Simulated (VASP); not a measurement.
The system is MnO.

```
Mn O
1.0
     0.00000    2.22200    2.22200
     2.22200    0.00000    2.22200
     2.22200    2.22200    0.00000
Mn O
1 1
Direct
  0.00000 0.00000 0.00000
  0.50000 0.50000 0.50000
```

Base run:

* Program: VASP 6.6.1
* Functional: PBE
* Potentials or basis: VASP PAW PBE potentials, release 64 (Mn_pv, O)
* Cutoff: 600 eV
* k mesh: 8 × 8 × 8
* Occupations: fermi-dirac, width 0.05 eV
* Spin: no spin polarisation

Its results: pressure -33.6 GPa.

Problem. The run is repeated on the same cell with these changes: occupations from fermi-dirac, width 0.05 eV to fermi-dirac, width 0.1 eV. What comes out?

Solution. Pressure -32.5 GPa.

Caveats: an odd number of electrons without spin polarisation forces a metal; a magnetic or distorted state may lie lower; the run has no spin polarisation.

Of two timed runs behind this (PBE single point; inputs of 2 atoms), the shorter took 26 s of wall time and the longer 41 s, on one MPI rank of AMD EPYC 7R43 (Zen 3). The hosts were shared with other jobs, which can slow a run.
